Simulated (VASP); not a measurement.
Set up this calculation in VASP 6.6.1, as the native input.

```yaml
Task: single point
Functional: PBE
Potentials_or_basis: VASP PAW PBE potentials, release 64 (Fe, O)
Cutoff: 600 eV
k_mesh: 9 × 9 × 9
Occupations: fermi-dirac, width 0.05 eV
Spin: collinear spin, ferromagnetic start
Starting_moments: "[3.05, 0.0] μB"
Fixed_moment: 3.05 μB
Hubbard_terms: Fe d U = 5.3 eV
Dipole_correction: no
Further_INCAR_settings: ALGO = Normal; EDIFF = 1e-06; NBANDS = 18
```

The structure of FeO lies in POSCAR:

```
FeO
1.0
    0.0000000000      2.1660000000      2.1660000000
    2.1660000000      0.0000000000      2.1660000000
    2.1660000000      2.1660000000      0.0000000000
Fe O
1 1
Direct
    0.0000000000      0.0000000000      0.0000000000
    0.5000000000      0.5000000000      0.5000000000
```

The input as run:

INCAR

```
  PREC = Accurate
  ENCUT = 600
  EDIFF = 1E-6
  ISMEAR = -1
  SIGMA = 0.05
  LREAL = F
  LASPH = T
  NELM = 200
  ALGO = Normal
  ISIF = 2
  LWAVE = F
  LCHARG = F
  ISPIN = 2
  MAGMOM = 3.05 0
  LORBIT = 11
  NUPDOWN = 3.05
  LMAXMIX = 4
  LDAU = T
  LDAUTYPE = 2
  LDAUL = 2 -1
  LDAUU = 5.3 0
  LDAUJ = 0 0
  LDAUPRINT = 1
  GGA = PE
  NBANDS = 18
  GGA_COMPAT = F
```

KPOINTS

```
regular mesh
0
Gamma
  9 9 9
```

Potentials or basis: VASP PAW PBE potentials, release 64 (Fe, O).

Launch:

```console
$ cat potpaw_PBE.64/Fe/POTCAR potpaw_PBE.64/O/POTCAR > POTCAR
$ mpirun -np 1 vasp_std > vasp.out
```

It gave:

```yaml
Pressure: -8.8 GPa
Net_moment: 3.05 μB per cell
Site_moments: Fe +3.25; O -0.12 μB
Valence_electrons_inside_the_program's_atomic_spheres: Fe 6.83; O 4.95
```

Caveat: the cell stands under tension; the total moment is fixed, so each spin has its own Fermi level and the state may be an excited one; a cell with one magnetic atom can't hold antiferromagnetic order, which such compounds often take.

Wall time 19 s on 1 thread of Intel Xeon 8481C, with other jobs on the host, peak memory 0.16 GiB.
